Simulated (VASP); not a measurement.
# CsBr (Pm-3m) in VASP: notebook, part 2 of 2

VASP 6.6.1. The steps go on from the part before.

## Step 3: Single point, r2SCAN

This run uses another cell than the first one, of 39.66 Å³/atom.

Input file POSCAR:

```
CsBr
1.0
    4.2965903236      0.0000000000      0.0000000000
    0.0000000000      4.2965903236      0.0000000000
    0.0000000000      0.0000000000      4.2965903236
Cs Br
1 1
Direct
    0.0000000000      0.0000000000      0.0000000000
    0.5000000000      0.5000000000      0.5000000000
```

Input file INCAR.step1:

```
ALGO = Normal
EDIFF = 1E-5
ENCUT = 550
GGA = PE
GGA_COMPAT = F
ISMEAR = -1
LASPH = T
LCHARG = F
LREAL = F
LWAVE = T
NBANDS = 15
NELM = 120
PREC = Accurate
SIGMA = 0.05
```

Input file INCAR.step2:

```
ALGO = Normal
EDIFF = 1E-6
ENCUT = 550
GGA_COMPAT = F
ISIF = 2
ISMEAR = -1
ISTART = 1
LASPH = T
LCHARG = T
LELF = T
LMIXTAU = T
LREAL = F
LVHAR = T
LWAVE = F
METAGGA = R2SCAN
NBANDS = 15
NELM = 120
PREC = Accurate
SIGMA = 0.05
```

Input file KPOINTS:

```
k-points
0
Gamma
  6 6 6
```

Potentials or basis: VASP PAW PBE potentials, release 64 (Cs_sv, Br).

On the command line:

```sh
$ cat potpaw_PBE.64/Cs_sv/POTCAR potpaw_PBE.64/Br/POTCAR > POTCAR
$ cp INCAR.step1 INCAR
$ mpirun -np 1 vasp_std > vasp.out
$ cp INCAR.step2 INCAR
$ mpirun -np 1 vasp_std > vasp.out
```

OUTCAR:

```text
EDIFF = 1E-6
   ENCUT = 550
   ISIF = 2
   ISMEAR = -1
   ISTART = 1
   LASPH = T
   LREAL = F
   METAGGA = R2SCAN
   NELM = 120
   PREC = Accurate

 ion  position               nearest neighbor table
   1  0.000  0.000  0.000-
   2  0.500  0.500  0.500-

  LATTYP: Found a simple cubic cell.
 ALAT       =     4.2965903236

  Lattice vectors:

[... 536 lines left out ...]
     13       9.1671      0.00000
     14       9.1671      0.00000
     15      11.2441      0.00000

------------------------ aborting loop because EDIFF is reached ----------------------------------------

  FORCE on cell =-STRESS in cart. coord.  units (eV):
  Direction    XX          YY          ZZ          XY          YZ          ZX
  --------------------------------------------------------------------------------------
  -------------------------------------------------------------------------------------
  Total        0.1774187      0.1774187      0.1774187      0.0000000     -0.0000000      0.0000000
  in kB        3.5837544      3.5837544      3.5837544      0.0000000     -0.0000000      0.0000000
  external PRESSURE =       3.5837544 kB  Pullay stress =       0.0000000 kB

 VOLUME and BASIS-vectors are now :
 -----------------------------------------------------------------------------
  energy-cutoff  :      550.00
  volume of cell :       79.32
      direct lattice vectors                 reciprocal lattice vectors
     4.296590324  0.000000000  0.000000000     0.232742692  0.000000000  0.000000000
     0.000000000  4.296590324  0.000000000     0.000000000  0.232742692  0.000000000
     0.000000000  0.000000000  4.296590324     0.000000000  0.000000000  0.232742692

 POSITION                                       TOTAL-FORCE (eV/Angst)
 -----------------------------------------------------------------------------------
      0.00000      0.00000      0.00000         0.000000      0.000000      0.000000
      2.14830      2.14830      2.14830         0.000000      0.000000      0.000000
 -----------------------------------------------------------------------------------
    total drift:                                0.000000      0.000000      0.000000

  FREE ENERGIE OF THE ION-ELECTRON SYSTEM (eV)
  ---------------------------------------------------
  free  energy   TOTEN  =       -42.3235342108 eV

  energy  without entropy=      -42.3235342108  energy(sigma->0) =      -42.32353421
```

OUTCAR.step1:

```text
EDIFF = 1E-5
   ENCUT = 550
   GGA = PE
   ISMEAR = -1
   LASPH = T
   LREAL = F
[... 572 lines left out ...]
 -----------------------------------------------------------------------------------
      0.00000      0.00000      0.00000         0.000000      0.000000      0.000000
      2.14830      2.14830      2.14830         0.000000      0.000000      0.000000
 -----------------------------------------------------------------------------------
    total drift:                                0.000000      0.000000      0.000000

  FREE ENERGIE OF THE ION-ELECTRON SYSTEM (eV)
  ---------------------------------------------------
  free  energy   TOTEN  =        -6.0083048624 eV

  energy  without entropy=       -6.0083048624  energy(sigma->0) =       -6.00830486
```

OSZICAR.step1:

```text
N       E                     dE             d eps       ncg     rms          rms(c)
DAV:   1     0.910035662877E+02    0.91004E+02   -0.68747E+03   600   0.950E+02
DAV:   2     0.114238168361E+01   -0.89861E+02   -0.83221E+02   838   0.155E+02
DAV:   3    -0.620946402268E+01   -0.73518E+01   -0.73264E+01   796   0.478E+01
DAV:   4    -0.627269861767E+01   -0.63235E-01   -0.63227E-01   691   0.529E+00
DAV:   5    -0.627303665113E+01   -0.33803E-03   -0.33803E-03   803   0.401E-01    0.180E+00
DAV:   6    -0.604224573290E+01    0.23079E+00   -0.21428E-01   740   0.247E+00    0.105E+00
DAV:   7    -0.600530724258E+01    0.36938E-01   -0.12493E-01   761   0.182E+00    0.606E-01
DAV:   8    -0.600840779384E+01   -0.31006E-02   -0.13644E-02   656   0.686E-01    0.117E-01
DAV:   9    -0.600820112950E+01    0.20666E-03   -0.13475E-03   782   0.196E-01    0.671E-02
DAV:  10    -0.600830049182E+01   -0.99362E-04   -0.20084E-04   642   0.937E-02    0.165E-02
DAV:  11    -0.600830486238E+01   -0.43706E-05   -0.26553E-05   747   0.304E-02
   1 F= -.60083049E+01 E0= -.60083049E+01  d E =-.156417E-10
```

Wall time 61 s (1 thread of Intel Xeon Platinum 8375C at 2.90GHz (Ice Lake), shared host); peak memory 0.22 GiB.

What came out:

| Property | Result |
| --- | --- |
| Free energy | -42.3235 eV |
| Pressure | 0.4 GPa |
| Band gap on the k mesh | 5.26 eV |

Caveat: the PAW data sets were made with another functional, which shifts forces and pressure a little; spin-orbit coupling is left out, which moves the levels of the heavy elements. A k mesh can miss the band edges.

## Step 4: Single point, r2SCAN

This run uses another cell than the first one, of 42.09 Å³/atom.

Input file POSCAR:

```
CsBr
1.0
    4.3825448296      0.0000000000      0.0000000000
    0.0000000000      4.3825448296      0.0000000000
    0.0000000000      0.0000000000      4.3825448296
Cs Br
1 1
Direct
    0.0000000000      0.0000000000      0.0000000000
    0.5000000000      0.5000000000      0.5000000000
```

Input file INCAR.step1:

```
SYSTEM = CsBr
ALGO = Normal ; EDIFF = 1E-5
ENCUT = 550 ; GGA = PE
GGA_COMPAT = .False. ; ISMEAR = -1
LASPH = .True. ; LCHARG = .False.
LREAL = .False. ; LWAVE = .True.
NBANDS = 15 ; NELM = 120
PREC = Accurate ; SIGMA = 0.05
```

Input file INCAR.step2:

```
SYSTEM = CsBr
ALGO = Normal ; EDIFF = 1E-6
ENCUT = 550 ; GGA_COMPAT = .False.
ISIF = 2 ; ISMEAR = -1
ISTART = 1 ; LASPH = .True.
LCHARG = .False. ; LMIXTAU = .True.
LREAL = .False. ; LWAVE = .False.
METAGGA = R2SCAN ; NBANDS = 15
NELM = 120 ; PREC = Accurate
SIGMA = 0.05
```

Input file KPOINTS:

```
k-points
0
Gamma
  6 6 6
  0 0 0
```

On the command line:

```sh
$ cat potpaw_PBE.64/Cs_sv/POTCAR potpaw_PBE.64/Br/POTCAR > POTCAR
$ cp INCAR.step1 INCAR
$ mpirun -np 1 vasp_std > vasp.out
$ cp INCAR.step2 INCAR
$ mpirun -np 1 vasp_std > vasp.out
```

It took 58 s on 1 thread of Intel Xeon Platinum 8375C at 2.90GHz (Ice Lake), shared host; peak memory 0.22 GiB.

Results (log left out):

```
Free energy            : -42.3204 eV
Pressure               : -0.5 GPa
Band gap on the k mesh : 5.00 eV (least direct gap 5.02 eV)
```

Levels at points of the mesh, in eV from the valence-band top:
```
           k point  band 6  band 7  band 8  band 9  band 10  band 11
(0.00, 0.00, 0.00)   -0.02   -0.02   -0.02    5.00     5.45     5.45
(0.50, 0.00, 0.00)   -1.18   -0.18   -0.18    6.41     7.63     8.11
(0.50, 0.50, 0.00)   -0.57   -0.57    0.00    5.79     6.06     7.79
(0.50, 0.50, 0.50)   -1.04   -1.04   -1.04    8.68     8.68     8.68
```

Caveat: the PAW data sets were made with another functional, which shifts forces and pressure a little; spin-orbit coupling is left out, which moves the levels of the heavy elements.

## Step 5: Single point, r2SCAN

This run uses another cell than the first one, of 42.90 Å³/atom.

Input file POSCAR:

```
CsBr
1.0
    4.4104598805      0.0000000000      0.0000000000
    0.0000000000      4.4104598805      0.0000000000
    0.0000000000      0.0000000000      4.4104598805
Cs Br
1 1
Direct
    0.0000000000      0.0000000000      0.0000000000
    0.5000000000      0.5000000000      0.5000000000
```

Input file INCAR.step1:

```
  ALGO = Normal
  EDIFF = 1E-5
  ENCUT = 550
  GGA = PE
  GGA_COMPAT = F
  ISMEAR = -1
  LASPH = T
  LCHARG = F
  LREAL = F
  LWAVE = T
  NBANDS = 15
  NELM = 120
  PREC = Accurate
  SIGMA = 0.05
```

Input file INCAR.step2:

```
  ALGO = Normal
  EDIFF = 1E-6
  ENCUT = 550
  GGA_COMPAT = F
  ISIF = 2
  ISMEAR = -1
  ISTART = 1
  LASPH = T
  LCHARG = T
  LELF = T
  LMIXTAU = T
  LREAL = F
  LVHAR = T
  LWAVE = F
  METAGGA = R2SCAN
  NBANDS = 15
  NELM = 120
  PREC = Accurate
  SIGMA = 0.05
```

Input file KPOINTS:

```
k-points
0
Gamma
  6 6 6
```

On the command line:

```sh
$ cat potpaw_PBE.64/Cs_sv/POTCAR potpaw_PBE.64/Br/POTCAR > POTCAR
$ cp INCAR.step1 INCAR
$ mpirun -np 1 vasp_std > vasp.out
$ cp INCAR.step2 INCAR
$ mpirun -np 1 vasp_std > vasp.out
```

Run time: 69 s. Hardware: 1 thread of Intel Xeon Platinum 8375C at 2.90GHz (Ice Lake), shared host; peak memory 0.22 GiB.

It converged, with:

* Free energy: -42.3140 eV
* Pressure: -0.8 GPa
* Band gap on the k mesh: 4.92 eV (least direct gap 4.95 eV)

Levels at points of the mesh, in eV from the valence-band top:
```tsv
k point	band 4	band 5	band 6	band 7	band 8	band 9	band 10	band 11	band 12	band 13
(0.00, 0.00, 0.00)	-6.70	-6.70	-0.02	-0.02	-0.02	4.92	5.46	5.46	9.54	9.54
(0.50, 0.00, 0.00)	-6.62	-6.62	-1.15	-0.17	-0.17	6.39	7.54	7.99	8.91	9.23
(0.50, 0.50, 0.00)	-7.16	-6.57	-0.57	-0.57	0.00	5.78	6.04	7.77	7.77	11.26
(0.50, 0.50, 0.50)	-7.03	-7.03	-1.00	-1.00	-1.00	8.59	8.59	8.59	9.45	9.45
```

Caveat: the PAW data sets were made with another functional, which shifts forces and pressure a little; spin-orbit coupling is left out, which moves the levels of the heavy elements.

## Step 6: Overview

| cell | gap on the mesh (eV) | pressure (GPa) |
| --- | --- | --- |
| a = 4.237 Å, 2 atoms | 5.35 | 1.2 |
| a = 4.297 Å, 2 atoms | 5.26 | 0.4 |
| a = 4.383 Å, 2 atoms | 5.00 | -0.5 |
| a = 4.410 Å, 2 atoms | 4.92 | -0.8 |

Alike in all rows: task single point; level r2SCAN; potentials or basis VASP PAW PBE potentials, release 64 (Cs_sv, Br); no spin polarisation; k mesh 6 × 6 × 6; cutoff (eV) 550; smearing fermi-dirac 0.05 eV.

Caveats: the PAW data sets were made with another functional, which shifts forces and pressure a little; spin-orbit coupling is left out, which moves the levels of the heavy elements.

Total energies depend on the potentials used, so only differences within one code and one set of settings carry meaning.
